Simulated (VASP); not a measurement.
The system is PtSO, a slab with vacuum.

```
CELL_PARAMETERS angstrom
3.34191 0.00000 0.00000
-1.67095 2.89418 0.00000
0.00000 0.00000 29.50338
ATOMIC_POSITIONS crystal
Pt 0.33333 0.66667 0.30432
O 0.66667 0.33333 0.34592
S 0.66667 0.33333 0.26491
```

Base run:

```yaml
Program: VASP 6.6.1
Functional: r2SCAN
Potentials_or_basis: VASP PAW PBE potentials, release 64 (Pt, O, S)
Cutoff: 520 eV
k_mesh: 9 × 9 × 1
Occupations: gaussian, width 0.01 eV
Spin: no spin polarisation
```

Its results: band gap on the k mesh 0.68 eV (least direct gap 0.86 eV); largest force 0.041 eV/Å.

**Question.** The run is repeated on the same cell with these changes: functional from r2SCAN to PBE. What comes out?

**Answer.** Band gap on the k mesh 0.54 eV (least direct gap 0.71 eV); largest force 0.281 eV/Å.

Caveats: spin-orbit coupling is left out, which moves the levels of the heavy elements; the PAW data sets were made with another functional, which shifts forces and pressure a little (at least some runs).

A k mesh can miss the band edges.

Wall time of the runs with 3 atoms in the input: PBE single point, 98 s; r2SCAN single point, 4.4 min. They ran on one MPI rank of Intel Xeon 6975P-C (Granite Rapids). Launch command: `mpirun -np 1 vasp_std > vasp.out`. This isn't a like-for-like benchmark. The hosts were shared with other jobs, which can slow a run.
